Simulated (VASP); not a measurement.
# Ni (Im-3m) in VASP: settings compared

The runs below take Ni through single point, with r2SCAN, r2SCAN0.

Everything below comes from runs of VASP 6.6.1. Logs are shortened: lines on timing, memory, paths and dates and some standing lists are left out, and cuts for length are marked.

## 1. The cell of the first run

Symmetry: Im-3m, No. 229, cubic system. Conventional cell: a = 2.756 Å, b = 2.756 Å, c = 2.756 Å, α = 90.00°, β = 90.00°, γ = 90.00°. Ni (site symmetry m-3m) has 14 Ni at 2.39 to 2.76 Å within 3.2 Å.

## 2. Single point, r2SCAN, non-collinear spin, zero start, spin-orbit coupling

Contents of POSCAR:

```
Ni
1.0
   -1.3779765466      1.3779765466      1.3779765466
    1.3779765466     -1.3779765466      1.3779765466
    1.3779765466      1.3779765466     -1.3779765466
Ni
1
Direct
    0.0000000000      0.0000000000      0.0000000000
```

Contents of INCAR.step1:

```
PREC     = Accurate       # precision mode
ENCUT    = 520            # plane-wave cutoff, eV
ISMEAR   = -1             # smearing method
SIGMA    = 0.1            # smearing width, eV
LREAL    = False          # projectors in reciprocal space
LASPH    = True           # aspherical terms in the spheres
NELM     = 150            # most SCF steps
LNONCOLLINEAR= True           # non-collinear magnetism
MAGMOM   = 0 0 0          # initial moments
LSORBIT  = True           # spin-orbit coupling
GGA_COMPAT= False        
LMAXMIX  = 4              # l up to which the mixer works
NBANDS   = 21             # bands
GGA      = PE             # functional
ALGO     = Normal         # electronic algorithm
EDIFF    = 1E-4           # SCF threshold, eV
LWAVE    = True           # write WAVECAR
LCHARG   = False          # write CHGCAR
```

Contents of INCAR.step2:

```
PREC     = Accurate       # precision mode
ENCUT    = 520            # plane-wave cutoff, eV
EDIFF    = 1E-6           # SCF threshold, eV
ISMEAR   = -1             # smearing method
SIGMA    = 0.1            # smearing width, eV
LREAL    = False          # projectors in reciprocal space
LASPH    = True           # aspherical terms in the spheres
NELM     = 150            # most SCF steps
ALGO     = Normal         # electronic algorithm
ISIF     = 2              # what is computed and relaxed
LWAVE    = False          # write WAVECAR
LCHARG   = False          # write CHGCAR
LNONCOLLINEAR= True           # non-collinear magnetism
MAGMOM   = 0 0 0          # initial moments
LORBIT   = 11             # projections on sites
LSORBIT  = True           # spin-orbit coupling
GGA_COMPAT= False        
LORBMOM  = True         
LMAXMIX  = 4              # l up to which the mixer works
METAGGA  = R2SCAN         # meta-GGA
LMIXTAU  = True         
NBANDS   = 21             # bands
ISTART   = 1
```

Contents of KPOINTS:

```
Automatic mesh
0
Gamma
  16 16 16
```

Potentials or basis: VASP PAW PBE potentials, release 64 (Ni).

Started as:

```sh
cat potpaw_PBE.64/Ni/POTCAR > POTCAR
cp INCAR.step1 INCAR
mpirun -np 1 vasp_ncl > vasp.out
cp INCAR.step2 INCAR
mpirun -np 1 vasp_ncl > vasp.out
```

OUTCAR:

```text
PREC = Accurate
   ENCUT = 520
   EDIFF = 1E-6
   ISMEAR = -1
   LREAL = False
   LASPH = True
   NELM = 150
   ISIF = 2
   LNONCOLLINEAR = True
   LORBIT = 11
   LSORBIT = True
   METAGGA = R2SCAN
   ISTART = 1

 ion  position               nearest neighbor table
   1  0.000  0.000  0.000-

  LATTYP: Found a body centered cubic cell.
 ALAT       =     2.7559530932

  Lattice vectors:

 A1 = (  -1.3779765466,   1.3779765466,   1.3779765466)
 A2 = (   1.3779765466,  -1.3779765466,   1.3779765466)
 A3 = (   1.3779765466,   1.3779765466,  -1.3779765466)

Analysis of symmetry for initial positions (statically):
=====================================================================
 Subroutine PRICEL returns:
 Original cell was already a primitive cell.

 Routine SETGRP: Setting up the symmetry group for a
 body centered cubic supercell.

 Subroutine GETGRP returns: Found 48 space group operations
 (whereof 48 operations were pure point group operations)
 out of a pool of 48 trial point group operations.

The static configuration has the point symmetry O_h .

Analysis of symmetry for dynamics (positions and initial velocities):
=====================================================================
 Subroutine PRICEL returns:
 Original cell was already a primitive cell.

 Routine SETGRP: Setting up the symmetry group for a
 body centered cubic supercell.

 Subroutine GETGRP returns: Found 48 space group operations
 (whereof 48 operations were pure point group operations)
 out of a pool of 48 trial point group operations.

The dynamic configuration has the point symmetry O_h .

Analysis of structural, dynamic, and magnetic symmetry:
=====================================================================
 Subroutine PRICEL returns:
 Original cell was already a primitive cell.

 Routine SETGRP: Setting up the symmetry group for a
 body centered cubic supercell.

 Subroutine GETGRP returns: Found 48 space group operations
 (whereof 48 operations were pure point group operations)
 out of a pool of 48 trial point group operations.

The overall configuration has the point symmetry O_h .

 Subroutine INISYM returns: Found 48 space group operations
 (whereof 48 operations are pure point group operations),
 and found     1 'primitive' translations

----------------------------------------------------------------------------------------

                                     Primitive cell

  volume of cell :      10.4661

  direct lattice vectors                    reciprocal lattice vectors
    -1.377976547  1.377976547  1.377976547     0.000000000  0.362850878  0.362850878
     1.377976547 -1.377976547  1.377976547     0.362850878  0.000000000  0.362850878
     1.377976547  1.377976547 -1.377976547     0.362850878  0.362850878  0.000000000

  length of vectors
     2.386725390  2.386725390  2.386725390     0.513148633  0.513148633  0.513148633

  position of ions in fractional coordinates (direct lattice)
     0.000000000  0.000000000  0.000000000

  ion indices of the primitive-cell ions
   primitive index   ion index
                 1           1

----------------------------------------------------------------------------------------

 KPOINTS: Automatic mesh

Automatic generation of k-mesh.
 Grid dimensions read from file:
 generate k-points for:   16   16   16

 Generating k-lattice:

  Cartesian coordinates                     Fractional coordinates (reciprocal lattice)
     0.000000000  0.022678180  0.022678180     0.062500000  0.000000000  0.000000000
     0.022678180  0.000000000  0.022678180     0.000000000  0.062500000  0.000000000
     0.022678180  0.022678180  0.000000000     0.000000000  0.000000000  0.062500000

  Length of vectors
     0.032071790  0.032071790  0.032071790

  Shift w.r.t. Gamma in fractional coordinates (k-lattice)
     0.000000000  0.000000000  0.000000000

 Subroutine IBZKPT returns following result:
 ===========================================

 Found    145 irreducible k-points:

 Following reciprocal coordinates:
            Coordinates               Weight
  0.000000  0.000000  0.000000      1.000000
  0.062500  0.000000  0.000000     12.000000
  0.125000  0.000000  0.000000     12.000000
  0.187500  0.000000  0.000000     12.000000
  0.250000  0.000000  0.000000     12.000000
  0.312500  0.000000  0.000000     12.000000
[... 16 lines left out ...]
  0.187500  0.187500  0.000000     24.000000
  0.250000  0.187500  0.000000     48.000000
 [... further k-points ...]
   k-points           NKPTS =    145   k-points in BZ     NKDIM =    145   number of bands    NBANDS=     21
   number of dos      NEDOS =    301   number of ions     NIONS =      1
   total plane-waves  NPLWV =   5832
   dimension x,y,z NGX =    18 NGY =   18 NGZ =   18
   dimension x,y,z NGXF=    36 NGYF=   36 NGZF=   36
   ions per type =               1
   NGX,Y,Z   is equivalent  to a cutoff of  12.54, 12.54, 12.54 a.u.
   NGXF,Y,Z  is equivalent  to a cutoff of  25.08, 25.08, 25.08 a.u.
 SYSTEM =  unknown system
   PREC   = accura    normal or accurate (medium, high low for compatibility)
   ISTART =      1    job   : 0-new  1-cont  2-samecut
   ICHARG =      0    charge: 1-file 2-atom 10-const
   ISPIN  =      1    spin polarized calculation?
   LNONCOLLINEAR =      T non collinear calculations
   LSORBIT =      T    spin-orbit coupling
   LASPH  =      T    aspherical Exc in radial PAW
   ENCUT  =  520.0 eV  38.22 Ry    6.18 a.u.   4.44  4.44  4.44*2*pi/ulx,y,z
   NELM   =    150;   NELMIN=  2; NELMDL=  0     # of ELM steps
   EDIFF  = 0.1E-05   stopping-criterion for ELM
   LREAL  =      F    real-space projection
   EDIFFG = 0.1E-04   stopping-criterion for IOM
   NSW    =      0    number of steps for IOM
   IBRION =     -1    ionic relax: 0-MD 1-quasi-New 2-CG
   NFREE  =      0    steps in history (QN), initial steepest desc. (CG)
   ISIF   =      2    stress and relaxation
   ISYM   =      2    0-nonsym 1-usesym 2-fastsym
   POTIM  = 0.5000    time-step for ionic-motion
   TEBEG  =    0.0;   TEEND  =   0.0 temperature during run
   PSTRESS=    0.0 pullay stress
   NELECT =      10.0000    total number of electrons
   NUPDOWN=      -1.0000    fix difference up-down
   EMIN   =  10.00;   EMAX   =-10.00  energy-range for DOS
   EFERMI =   0.00;   METHOD = LEGACY
   ISMEAR =    -1;   SIGMA  =   0.10  broadening in eV -4-tet -1-fermi 0-gaus
   EFERMI_NEDOS =   21; number of points for ismear=-14 and -15
   IALGO  =     38    algorithm
   IMIX   =      4    mixing-type and parameters
     AMIX     =   0.40;   BMIX     =  1.00
     AMIX_MAG =   1.60;   BMIX_MAG =  1.00
  volume/ion in A,a.u.               =      10.47        70.63
  Fermi-wavevector in a.u.,A,eV,Ry     =   1.612426  3.047042 35.374007  2.599916
  Thomas-Fermi vector in A             =   2.707658
   LORBIT       =     11    0 simple, 1 ext, 2 COOP (PROOUT), +10 PAW based schemes
   METAGGA = R2SCAN    functional components
   LHFCALC =     F    Hartree Fock is set to
   AEXX    =    0.0000 exact exchange contribution
   IVDW    =     0    specifies the selected vdW correction
   LEPSILON=     F    determine dielectric tensor
   LRPA    =     F    only Hartree local field effects (RPA)
  energy-cutoff  :      520.00
  volume of cell :       10.47
 maximum number of plane-waves:       642
 NGX is ok and might be reduce to    18
   NGX =  9   NGY =  9   NGZ =  9

 number of electron      10.0000010 magnetization       0.0000000     -0.0000000      0.0000000

 number of electron      10.0000010 magnetization      -0.0000000      0.0000000     -0.0000000

 Free energy of the ion-electron system (eV)
  ---------------------------------------------------
  ext. energy  EPLUGINS =         0.00000000
  ---------------------------------------------------
  free energy    TOTEN  =       -11.81555925 eV

  energy without entropy =      -11.75495080  energy(sigma->0) =      -11.78525503

 E-fermi :   9.5253     XC(G=0): -14.6174

 val. band max:        9.5230475439   @ k =   0.3125   0.0625   0.0000
 cond. band min:       9.5266852095   @ k =  -0.3750   0.5000   0.1875
 fundamental gap:      0.0036376655
 Fermi energy:         9.5253236865

 k-point     1 :       0.0000    0.0000    0.0000
  band No.  band energies     occupation
      1       0.0978      1.00000
      2       0.0978      1.00000
      3       7.4381      1.00000
      4       7.4381      1.00000
      5       7.4381      1.00000
      6       7.4381      1.00000
[... 13 lines left out ...]
     20      42.8515      0.00000
     21      42.8515      0.00000

 k-point     2 :       0.0625    0.0000    0.0000
  band No.  band energies     occupation
      1       0.2709      1.00000
      2       0.2709      1.00000
      3       7.4130      1.00000
      4       7.4130      1.00000
      5       7.4656      1.00000
      6       7.4656      1.00000
[... 520 lines left out ...]
 k-point    24 :       0.2500    0.1875    0.0000
  band No.  band energies     occupation
      1       4.9029      1.00000
      2       4.9029      1.00000
      3       6.6162      1.00000
      4       6.6162      1.00000
      5       6.9793      1.00000
      6       6.9793      1.00000
[... 13 lines left out ...]
     20      38.0938      0.00000
     21      42.1728      0.00000

 [... further k-points ...]
[... 5 lines left out ...]
  --------------------------------------------------------------------------------------
  -------------------------------------------------------------------------------------
  Total        0.0443626      0.0443626      0.0443626     -0.0000000      0.0000000     -0.0000000
  in kB        6.7911294      6.7911294      6.7911294     -0.0000000      0.0000000     -0.0000000
  external PRESSURE =       6.7911294 kB  Pullay stress =       0.0000000 kB

 VOLUME and BASIS-vectors are now :
 -----------------------------------------------------------------------------
  energy-cutoff  :      520.00
  volume of cell :       10.47
      direct lattice vectors                 reciprocal lattice vectors
    -1.377976547  1.377976547  1.377976547     0.000000000  0.362850878  0.362850878
     1.377976547 -1.377976547  1.377976547     0.362850878  0.000000000  0.362850878
     1.377976547  1.377976547 -1.377976547     0.362850878  0.362850878  0.000000000

 POSITION                                       TOTAL-FORCE (eV/Angst)
 -----------------------------------------------------------------------------------
      0.00000      0.00000      0.00000        -0.000000      0.000000     -0.000000
 -----------------------------------------------------------------------------------
    total drift:                                0.000000     -0.000000      0.000000

  FREE ENERGIE OF THE ION-ELECTRON SYSTEM (eV)
  ---------------------------------------------------
  free  energy   TOTEN  =       -11.8155592539 eV

  energy  without entropy=      -11.7549507990  energy(sigma->0) =      -11.78525503

 orbital moment (x)

 # of ion     p       d       tot
 ----------------------------------------
  1         0.000   0.000   0.000
 ----------------------------------------
            0.000   0.000   0.000

 orbital moment (y)

 # of ion     p       d       tot
 ----------------------------------------
  1        -0.000  -0.000  -0.000
 ----------------------------------------
           -0.000  -0.000  -0.000

 orbital moment (z)

 # of ion     p       d       tot
 ----------------------------------------
  1         0.000   0.000   0.000
 ----------------------------------------
            0.000   0.000   0.000

 Spin-Orbit-Coupling matrix elements

 Ion:    1  E_soc:     -0.0197193
 l=   1
     0.0000000    -0.0004040    -0.0004040
    -0.0004040     0.0000000    -0.0004040
    -0.0004040    -0.0004040     0.0000000
 l=   2
     0.0000000    -0.0005917     0.0000000    -0.0005917    -0.0022909
    -0.0005917     0.0000000    -0.0017182    -0.0005917    -0.0005727
     0.0000000    -0.0017182     0.0000000    -0.0017182     0.0000000
    -0.0005917    -0.0005917    -0.0017182     0.0000000    -0.0005727
    -0.0022909    -0.0005727     0.0000000    -0.0005727     0.0000000
 l=   3
     0.0000000     0.0000000     0.0000000     0.0000000     0.0000000     0.0000000     0.0000000
     0.0000000     0.0000000     0.0000000     0.0000000     0.0000000     0.0000000     0.0000000
     0.0000000     0.0000000     0.0000000     0.0000000     0.0000000     0.0000000     0.0000000
     0.0000000     0.0000000     0.0000000     0.0000000     0.0000000     0.0000000     0.0000000
     0.0000000     0.0000000     0.0000000     0.0000000     0.0000000     0.0000000     0.0000000
     0.0000000     0.0000000     0.0000000     0.0000000     0.0000000     0.0000000     0.0000000
     0.0000000     0.0000000     0.0000000     0.0000000     0.0000000     0.0000000     0.0000000

 total charge

# of ion       s       p       d       tot
------------------------------------------
    1        0.519   0.535   8.371   9.425

 magnetization (x)

# of ion       s       p       d       tot
------------------------------------------
    1       -0.000  -0.000  -0.000  -0.000

 magnetization (y)

# of ion       s       p       d       tot
------------------------------------------
    1        0.000   0.000   0.000   0.000

 magnetization (z)

# of ion       s       p       d       tot
------------------------------------------
    1        0.000   0.000  -0.000   0.000
```

Run time: 6.6 min. Hardware: 1 thread of AMD EPYC 7R43 (Zen 3), shared host; peak memory 0.15 GiB.

Results:

- Free energy: -11.8156 eV
- Pressure: 0.7 GPa
- Net moment: 0.00 μB per cell
- Valence electrons inside the program's atomic spheres: Ni 9.43

Moments on the atoms (μB; x, y, z):
```
Ni  0.00 0.00 0.00
```

Caveat: the PAW data sets were made with another functional, which shifts forces and pressure a little.

## 3. Single point, r2SCAN0

Contents of POSCAR:

```
Ni
1.0
   -1.3779765464      1.3779765464      1.3779765464
    1.3779765464     -1.3779765464      1.3779765464
    1.3779765464      1.3779765464     -1.3779765464
Ni
1
Direct
    0.0000000000      0.0000000000      0.0000000000
```

Contents of INCAR.step1:

```
SYSTEM = Ni
  PREC = Accurate
  ENCUT = 520
  EDIFF = 1E-5
  ISMEAR = -1
  SIGMA = 0.1
  LREAL = .FALSE.
  LASPH = .TRUE.
  NELM = 60
  ALGO = Normal
  ISIF = 2
  LWAVE = .TRUE.
  LCHARG = .FALSE.
  GGA = PE
  NBANDS = 11
```

Contents of INCAR.step2:

```
SYSTEM = Ni
  PREC = Accurate
  ENCUT = 520
  EDIFF = 1E-7
  ISMEAR = -1
  SIGMA = 0.1
  LREAL = .FALSE.
  LASPH = .TRUE.
  NELM = 60
  ALGO = Normal
  ISIF = 2
  LWAVE = .FALSE.
  LCHARG = .FALSE.
  METAGGA = R2SCAN
  LHFCALC = .TRUE.
  AEXX = 0.25
  LMIXTAU = .TRUE.
  PRECFOCK = Normal
  ISTART = 1
  NBANDS = 11
```

Contents of KPOINTS:

```
regular mesh
0
G
  8 8 8
  0 0 0
```

Potentials or basis: VASP PAW PBE potentials, release 64 (Ni).

Started as:

```sh
cat potpaw_PBE.64/Ni/POTCAR > POTCAR
cp INCAR.step1 INCAR
mpirun -np 1 vasp_std > vasp.out
cp INCAR.step2 INCAR
mpirun -np 1 vasp_std > vasp.out
```

It took 27 min on 1 thread of Intel Xeon Platinum 8488C (Sapphire Rapids), shared host; peak memory 0.14 GiB.

Results (log left out):

| Property | Result |
| --- | --- |
| Free energy | -11.5176 eV |
| Pressure | -4.1 GPa |
| Band gap on the k mesh | zero (band 5 reaches 9.92 eV, above the bottom of band 6 at 6.87 eV) |

Levels at points of the mesh, in eV from the Fermi level:
| k point | band 1 | band 2 | band 3 | band 4 | band 5 | band 6 | band 7 | band 8 | band 9 | band 10 |
| --- | --- | --- | --- | --- | --- | --- | --- | --- | --- | --- |
| (0.00, 0.00, 0.00) | -10.22 | -2.88 | -2.88 | -2.88 | -1.97 | -1.97 | 29.87 | 29.87 | 29.87 | 35.40 |
| (0.50, 0.00, 0.00) | -5.85 | -4.08 | -1.79 | -1.64 | 1.08 | 1.23 | 9.23 | 22.28 | 23.98 | 27.68 |
| (0.50, 0.50, 0.50) | -5.81 | -5.81 | 0.48 | 0.48 | 0.48 | 12.45 | 12.45 | 12.45 | 18.64 | 18.64 |

Caveat: the k points lie up to 0.40 Å⁻¹ apart; the PAW data sets were made with another functional, which shifts forces and pressure a little; the run has no spin polarisation. Spin polarisation is off, so any magnetic state and its effect on volume and gap are missing.
